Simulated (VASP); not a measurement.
# Cu (Fm-3m) in VASP: a series of runs

The runs below take Cu through single point, with r2SCAN.

All numbers are computed with VASP 6.6.1; they aren't measurements. Logs are shortened: lines on timing, memory, paths and dates and some standing lists are left out, and cuts for length are marked.

## Step 1: The cell of the first run

The structure is cubic, space group Fm-3m (No. 225). The conventional cell has a = 3.572 Å, b = 3.572 Å, c = 3.572 Å, α = 90.00°, β = 90.00°, γ = 90.00°. Within 3.3 Å of Cu (site symmetry m-3m) lie 12 Cu at 2.53 Å.

## Step 2: Single point, r2SCAN

POSCAR

```
Cu
1.0
    0.0000000000      1.7859515633      1.7859515633
    1.7859515633      0.0000000000      1.7859515633
    1.7859515633      1.7859515633      0.0000000000
Cu
1
Direct
    0.0000000000      0.0000000000      0.0000000000
```

INCAR.step1

```
ALGO = Normal
EDIFF = 1E-5
ENCUT = 660
GGA = PE
GGA_COMPAT = F
ISMEAR = -1
LASPH = T
LCHARG = F
LREAL = F
LWAVE = T
NBANDS = 12
NELM = 120
PREC = Accurate
SIGMA = 0.05
```

INCAR.step2

```
ALGO = Normal
EDIFF = 1E-6
ENCUT = 660
GGA_COMPAT = F
ISIF = 2
ISMEAR = -1
ISTART = 1
LASPH = T
LCHARG = F
LMIXTAU = T
LREAL = F
LWAVE = F
METAGGA = R2SCAN
NBANDS = 12
NELM = 120
PREC = Accurate
SIGMA = 0.05
```

KPOINTS

```
k-points
0
Gamma
  8 8 8
```

Potentials or basis: VASP PAW PBE potentials, release 64 (Cu).

Run with:

```
$ cat potpaw_PBE.64/Cu/POTCAR > POTCAR
$ cp INCAR.step1 INCAR
$ mpirun -np 1 vasp_std > vasp.out
$ cp INCAR.step2 INCAR
$ mpirun -np 1 vasp_std > vasp.out
```

OUTCAR:

```text
EDIFF = 1E-6
   ENCUT = 660
   ISIF = 2
   ISMEAR = -1
   ISTART = 1
   LASPH = T
   LREAL = F
   METAGGA = R2SCAN
   NELM = 120
   PREC = Accurate

 ion  position               nearest neighbor table
   1  0.000  0.000  0.000-

  LATTYP: Found a face centered cubic cell.
 ALAT       =     3.5719031266

  Lattice vectors:

 A1 = (   0.0000000000,   1.7859515633,   1.7859515633)
 A2 = (   1.7859515633,   0.0000000000,   1.7859515633)
 A3 = (   1.7859515633,   1.7859515633,   0.0000000000)

Analysis of symmetry for initial positions (statically):
=====================================================================
 Subroutine PRICEL returns:
 Original cell was already a primitive cell.

 Routine SETGRP: Setting up the symmetry group for a
 face centered cubic supercell.

 Subroutine GETGRP returns: Found 48 space group operations
 (whereof 48 operations were pure point group operations)
 out of a pool of 48 trial point group operations.

The static configuration has the point symmetry O_h .

Analysis of symmetry for dynamics (positions and initial velocities):
=====================================================================
 Subroutine PRICEL returns:
 Original cell was already a primitive cell.

 Routine SETGRP: Setting up the symmetry group for a
 face centered cubic supercell.

 Subroutine GETGRP returns: Found 48 space group operations
 (whereof 48 operations were pure point group operations)
 out of a pool of 48 trial point group operations.

The dynamic configuration has the point symmetry O_h .

 Subroutine INISYM returns: Found 48 space group operations
 (whereof 48 operations are pure point group operations),
 and found     1 'primitive' translations

----------------------------------------------------------------------------------------

                                     Primitive cell

  volume of cell :      11.3930

  direct lattice vectors                    reciprocal lattice vectors
     0.000000000  1.785951563  1.785951563    -0.279962800  0.279962800  0.279962800
     1.785951563  0.000000000  1.785951563     0.279962800 -0.279962800  0.279962800
     1.785951563  1.785951563  0.000000000     0.279962800  0.279962800 -0.279962800

  length of vectors
     2.525716923  2.525716923  2.525716923     0.484909794  0.484909794  0.484909794

  position of ions in fractional coordinates (direct lattice)
     0.000000000  0.000000000  0.000000000

  ion indices of the primitive-cell ions
   primitive index   ion index
                 1           1

----------------------------------------------------------------------------------------

 KPOINTS: k-points

Automatic generation of k-mesh.
 Grid dimensions read from file:
 generate k-points for:    8    8    8

 Generating k-lattice:

  Cartesian coordinates                     Fractional coordinates (reciprocal lattice)
    -0.034995350  0.034995350  0.034995350     0.125000000  0.000000000  0.000000000
     0.034995350 -0.034995350  0.034995350     0.000000000  0.125000000  0.000000000
     0.034995350  0.034995350 -0.034995350     0.000000000  0.000000000  0.125000000

  Length of vectors
     0.060613724  0.060613724  0.060613724

  Shift w.r.t. Gamma in fractional coordinates (k-lattice)
     0.000000000  0.000000000  0.000000000

 Subroutine IBZKPT returns following result:
 ===========================================

 Found     29 irreducible k-points:

 Following reciprocal coordinates:
            Coordinates               Weight
  0.000000  0.000000  0.000000      1.000000
  0.125000  0.000000  0.000000      8.000000
  0.250000  0.000000  0.000000      8.000000
  0.375000  0.000000  0.000000      8.000000
  0.500000  0.000000  0.000000      4.000000
  0.125000  0.125000  0.000000      6.000000
[... 16 lines left out ...]
  0.500000  0.250000  0.125000     48.000000
 -0.375000  0.250000  0.125000     24.000000
 [... further k-points ...]
   k-points           NKPTS =     29   k-points in BZ     NKDIM =     29   number of bands    NBANDS=     12
   number of dos      NEDOS =    301   number of ions     NIONS =      1
   total plane-waves  NPLWV =  13824
   dimension x,y,z NGX =    24 NGY =   24 NGZ =   24
   dimension x,y,z NGXF=    48 NGYF=   48 NGZF=   48
   ions per type =               1
   NGX,Y,Z   is equivalent  to a cutoff of  15.80, 15.80, 15.80 a.u.
   NGXF,Y,Z  is equivalent  to a cutoff of  31.59, 31.59, 31.59 a.u.
 SYSTEM =  unknown system
   PREC   = accura    normal or accurate (medium, high low for compatibility)
   ISTART =      1    job   : 0-new  1-cont  2-samecut
   ICHARG =      0    charge: 1-file 2-atom 10-const
   ISPIN  =      1    spin polarized calculation?
   LNONCOLLINEAR =      F non collinear calculations
   LSORBIT =      F    spin-orbit coupling
   LASPH  =      T    aspherical Exc in radial PAW
   ENCUT  =  660.0 eV  48.51 Ry    6.96 a.u.   5.29  5.29  5.29*2*pi/ulx,y,z
   NELM   =    120;   NELMIN=  2; NELMDL=  0     # of ELM steps
   EDIFF  = 0.1E-05   stopping-criterion for ELM
   LREAL  =      F    real-space projection
   EDIFFG = 0.1E-04   stopping-criterion for IOM
   NSW    =      0    number of steps for IOM
   IBRION =     -1    ionic relax: 0-MD 1-quasi-New 2-CG
   NFREE  =      0    steps in history (QN), initial steepest desc. (CG)
   ISIF   =      2    stress and relaxation
   ISYM   =      2    0-nonsym 1-usesym 2-fastsym
   POTIM  = 0.5000    time-step for ionic-motion
   TEBEG  =    0.0;   TEEND  =   0.0 temperature during run
   PSTRESS=    0.0 pullay stress
   NELECT =      11.0000    total number of electrons
   NUPDOWN=      -1.0000    fix difference up-down
   EMIN   =  10.00;   EMAX   =-10.00  energy-range for DOS
   EFERMI =   0.00;   METHOD = LEGACY
   ISMEAR =    -1;   SIGMA  =   0.05  broadening in eV -4-tet -1-fermi 0-gaus
   EFERMI_NEDOS =   21; number of points for ismear=-14 and -15
   IALGO  =     38    algorithm
   IMIX   =      4    mixing-type and parameters
     AMIX     =   0.40;   BMIX     =  1.00
     AMIX_MAG =   1.60;   BMIX_MAG =  1.00
  volume/ion in A,a.u.               =      11.39        76.88
  Fermi-wavevector in a.u.,A,eV,Ry     =   1.618053  3.057677 35.621348  2.618095
  Thomas-Fermi vector in A             =   2.712378
   LORBIT       =      0    0 simple, 1 ext, 2 COOP (PROOUT), +10 PAW based schemes
   METAGGA = R2SCAN    functional components
   LHFCALC =     F    Hartree Fock is set to
   AEXX    =    0.0000 exact exchange contribution
   IVDW    =     0    specifies the selected vdW correction
   LEPSILON=     F    determine dielectric tensor
   LRPA    =     F    only Hartree local field effects (RPA)
 non-spin polarized calculation
  energy-cutoff  :      660.00
  volume of cell :       11.39
 maximum number of plane-waves:       447
 NGX is ok and might be reduce to    24

 number of electron      11.0000000 magnetization

 Free energy of the ion-electron system (eV)
  ---------------------------------------------------
  ext. energy  EPLUGINS =         0.00000000
  ---------------------------------------------------
  free energy    TOTEN  =       -10.79394267 eV

  energy without entropy =      -10.78890419  energy(sigma->0) =      -10.79142343

 E-fermi :   7.7894     XC(G=0): -13.9853

 val. band max:        7.7073954490   @ k =   0.5000   0.2500   0.1250
 cond. band min:       7.9546251248   @ k =   0.5000   0.1250   0.0000
 fundamental gap:      0.2472296758
 Fermi energy:         7.7893751202

 k-point     1 :       0.0000    0.0000    0.0000
  band No.  band energies     occupation
      1      -2.1051      2.00000
      2       4.6082      2.00000
      3       4.6082      2.00000
      4       4.6082      2.00000
      5       5.4727      2.00000
      6       5.4727      2.00000
      7      31.5310      0.00000
      8      34.8499      0.00000
      9      34.8499      0.00000
     10      34.8499      0.00000
     11      37.2747      0.00000
     12      37.2747      0.00000

 k-point     2 :       0.1250    0.0000    0.0000
  band No.  band energies     occupation
      1      -1.5049      2.00000
      2       4.4864      2.00000
      3       4.7080      2.00000
      4       4.7080      2.00000
      5       5.4413      2.00000
      6       5.4413      2.00000
      7      27.8313      0.00000
      8      32.3690      0.00000
      9      33.5395      0.00000
     10      33.5395      0.00000
     11      39.2600      0.00000
     12      39.2840      0.00000

 k-point     3 :       0.2500    0.0000    0.0000
  band No.  band energies     occupation
      1       0.1528      2.00000
      2       4.3242      2.00000
      3       4.7689      2.00000
      4       4.7689      2.00000
      5       5.5661      2.00000
      6       5.5661      2.00000
      7      21.1482      0.00000
      8      31.5134      0.00000
      9      32.2707      0.00000
     10      32.2707      0.00000
     11      38.1422      0.00000
     12      38.1422      0.00000
[... 286 lines left out ...]
 k-point    23 :       0.5000    0.2500    0.1250
  band No.  band energies     occupation
      1       2.8937      2.00000
      2       3.9496      2.00000
      3       4.3002      2.00000
      4       5.1806      2.00000
      5       5.8470      2.00000
      6       7.7074      1.67496
      7      16.4429      0.00000
      8      22.2389      0.00000
      9      25.3505      0.00000
     10      33.2738      0.00000
     11      36.9782      0.00000
     12      41.1084      0.00000

 k-point    24 :      -0.3750    0.2500    0.1250
  band No.  band energies     occupation
      1       3.2181      2.00000
      2       3.9305      2.00000
      3       4.5158      2.00000
      4       5.0698      2.00000
      5       6.0369      2.00000
      6      10.0559      0.00000
      7      12.5361      0.00000
      8      22.8858      0.00000
      9      23.5646      0.00000
     10      32.9697      0.00000
     11      36.8228      0.00000
     12      44.7091      0.00000

 [... further k-points ...]

------------------------ aborting loop because EDIFF is reached ----------------------------------------

  FORCE on cell =-STRESS in cart. coord.  units (eV):
  Direction    XX          YY          ZZ          XY          YZ          ZX
  --------------------------------------------------------------------------------------
  -------------------------------------------------------------------------------------
  Total        0.1441180      0.1441180      0.1441180     -0.0000000     -0.0000000     -0.0000000
  in kB       20.2670172     20.2670172     20.2670172     -0.0000000     -0.0000000     -0.0000000
  external PRESSURE =      20.2670172 kB  Pullay stress =       0.0000000 kB

 VOLUME and BASIS-vectors are now :
 -----------------------------------------------------------------------------
  energy-cutoff  :      660.00
  volume of cell :       11.39
      direct lattice vectors                 reciprocal lattice vectors
     0.000000000  1.785951563  1.785951563    -0.279962800  0.279962800  0.279962800
     1.785951563  0.000000000  1.785951563     0.279962800 -0.279962800  0.279962800
     1.785951563  1.785951563  0.000000000     0.279962800  0.279962800 -0.279962800

 POSITION                                       TOTAL-FORCE (eV/Angst)
 -----------------------------------------------------------------------------------
      0.00000      0.00000      0.00000        -0.000000     -0.000000     -0.000000
 -----------------------------------------------------------------------------------
    total drift:                               -0.000000      0.000000     -0.000000

  FREE ENERGIE OF THE ION-ELECTRON SYSTEM (eV)
  ---------------------------------------------------
  free  energy   TOTEN  =       -10.7939426704 eV

  energy  without entropy=      -10.7889041908  energy(sigma->0) =      -10.79142343
```

Run time: 15 s. Hardware: 1 thread of Intel Xeon 8481C, shared host; peak memory 0.14 GiB.

What came out:

| Item | Value |
| --- | --- |
| Free energy | -10.7939 eV |
| Pressure | 2.0 GPa |
| Band gap on the k mesh | zero (an odd number of electrons rules out a gap without spin polarisation) |

Levels at points of the mesh, in eV from the Fermi level:
```tsv
k point	band 4	band 5	band 6	band 7	band 8	band 9
(0.00, 0.00, 0.00)	-3.18	-2.32	-2.32	23.74	27.06	27.06
(0.50, 0.00, 0.00)	-1.70	-1.70	-1.10	4.23	22.23	23.79
(0.50, 0.50, 0.00)	-1.53	-1.53	1.62	7.75	14.12	14.12
```

Caveat: the k points lie up to 0.38 Å⁻¹ apart, too coarse for converged energies and pressures of a metal; the PAW data sets were made with another functional, which shifts forces and pressure a little.

[end of part 1 of 2]

The gap in the log of VASP goes by the Fermi energy; the results here count the filled bands.